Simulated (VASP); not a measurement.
**Hf2CO2 (m.b): single point with PBEsol+D3(BJ)**

Hf2CO2 (m.b), a slab with vacuum:

```
CELL_PARAMETERS angstrom
3.20298 0.00000 0.00000
-1.60149 2.77386 0.00000
0.00000 0.00000 25.98000
ATOMIC_POSITIONS crystal
O 0.00000 0.00000 0.52785
O 0.33333 0.66667 0.70590
Hf 0.33333 0.66667 0.56405
Hf 0.00000 0.00000 0.66940
C 0.66667 0.33333 0.61672
```

```json
{
  "Program": "VASP 6.6.1",
  "Task": "single point",
  "Functional": "PBEsol",
  "Dispersion": "D3(BJ)",
  "Potentials or basis": "VASP PAW PBE potentials, release 64 (O, Hf_pv, C)",
  "Cutoff": "520 eV",
  "k mesh": "12 × 12 × 1",
  "Occupations": "gaussian, width 0.04 eV",
  "Spin": "no spin polarisation"
}
```

```
Largest force                          : 0.182 eV/Å
Band gap on the k mesh                 : 0.87 eV, indirect (least direct gap 1.98 eV)
Dispersion energy per atom             : -0.169 eV
Ionisation potential of the upper face : 5.53 eV
```

Forces on the atoms (eV/Å):
```
O    0.000  0.000  0.065
O    0.000  0.000 -0.182
Hf   0.000  0.000 -0.055
Hf   0.000  0.000  0.159
C    0.000  0.000  0.013
```

Levels at points of the mesh, in eV from the valence-band top:
| k point | band 14 | band 15 | band 16 | band 17 | band 18 | band 19 | band 20 | band 21 | band 22 | band 23 |
| --- | --- | --- | --- | --- | --- | --- | --- | --- | --- | --- |
| (0.00, 0.00, 0.00) | -4.77 | -4.48 | -1.53 | 0.00 | 0.00 | 2.32 | 2.32 | 2.60 | 4.03 | 4.03 |
| (0.50, 0.00, 0.00) | -3.88 | -3.78 | -3.24 | -1.57 | -1.11 | 0.87 | 3.53 | 5.02 | 5.16 | 5.53 |

Run time: 100 s on 1 thread of Intel(R) Xeon(R) 6975P-C (Granite Rapids), on a shared host, peak memory 0.4 GiB.

Caveat: the PAW data sets were made with another functional, which shifts forces and pressure a little; spin-orbit coupling is left out, which moves the levels of the heavy elements.
